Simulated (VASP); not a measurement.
Here is a VASP 6.6.1 calculation.

INCAR

```
SYSTEM = Al3InAs4
PREC = Accurate
ENCUT = 500
EDIFF = 1E-6
ISMEAR = 0
SIGMA = 0.1
LREAL = .FALSE.
LASPH = .TRUE.
NELM = 120
ALGO = Normal
ISIF = 2
LWAVE = .FALSE.
LCHARG = .FALSE.
GGA = PE
NBANDS = 31
GGA_COMPAT = .FALSE.
```

The input KPOINTS:

```
regular mesh
0
G
  6 6 4
  0 0 0
```

File POSCAR:

```
Al3InAs4
1.0
    0.0000000000      2.8801250000     -2.8801250000
   -2.8801250000     -5.7602500000     -2.8801250000
   -5.7602500000      2.8801250000      2.8801250000
In Al As
1 3 4
Direct
    0.7500000000      0.5000000000      0.2500000000
    0.0000000000      0.0000000000      0.0000000000
    0.2500000000      0.5000000000      0.7500000000
    0.5000000000      0.0000000000      0.5000000000
    0.3125000000      0.6250000000      0.4375000000
    0.5625000000      0.1250000000      0.1875000000
    0.8125000000      0.6250000000      0.9375000000
    0.0625000000      0.1250000000      0.6875000000
```

Potentials or basis: VASP PAW PBE potentials, release 64 (In_d, Al, As).

Launch:

```sh
$ cat potpaw_PBE.64/In_d/POTCAR potpaw_PBE.64/Al/POTCAR potpaw_PBE.64/As/POTCAR > POTCAR
$ mpirun -np 1 vasp_std > vasp.out
```

Task: Estimate the band gap on the k mesh.

Result: 1.36 eV.

Task: What does it give for the largest force?

Result: 1.781 eV/Å.

Stress tensor (GPa, compression positive):
```
 3.49  0.00  0.00
 0.00  3.57 -0.07
 0.00 -0.07  3.57
```

Caveat: the cell stands under pressure; spin-orbit coupling is left out, which moves the levels of the heavy elements; forces of over 1 eV/Å act on the atoms, so gaps and moduli don't describe the material at rest. A k mesh can miss the band edges.

Cost: the PBE single point behind this (8 atoms in its input) took 6.7 min of wall time on one MPI rank of virtual AMD Turin. The host was shared, so the time is rough.
